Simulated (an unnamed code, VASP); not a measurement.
**I in VASP and in the unnamed code**

```xyz
4
Lattice="5.0276 0.5403 0.0000 2.4803 4.4065 0.0000 0.0000 0.0000 9.8333" Properties=species:S:1:pos:R:3 pbc="T T T"
I     4.6246    1.1520    8.6336
I     3.3509    3.0851    6.1163
I     2.8833    3.7948    1.1997
I     4.1570    1.8617    3.7170
```

Alike in both runs: functional PBE; k mesh 6 × 6 × 2; no spin polarisation.

The unnamed code relaxed the structure, and its values are those at the end. VASP's run is a single point on that final structure, the one shown.

|  | VASP | unnamed code |
| --- | --- | --- |
| version | VASP 6.6.1 | unnamed code |
| potentials or method | VASP PAW PBE potentials, release 64 (I), cutoff 520 eV | plane waves, PAW |
| occupations | gaussian, width 0.01 eV | fixed |
| valence electrons in the cell | 28 | 68 |

VASP gave:

```
pressure (GPa)                     : 0.0
rms of the force components (eV/Å) : 0.011
```

Which values does the unnamed code return?

Pressure (GPa): 0.0; rms of the force components (eV/Å): 0.002.

VASP's potentials hold 28 valence electrons a cell and the unnamed code's 68, so a difference there can come from the potentials and not from the codes.

Neither program's run includes spin-orbit coupling.

How long it took:

- unnamed code: 113 s of wall time on 1 thread of an Arm Neoverse V2.

Each time is that of a single run on a shared host, so it is rough. The unnamed code's time covers its whole relaxation, of 13 steps. The unnamed code was a development build. These times show the scale of the cost.
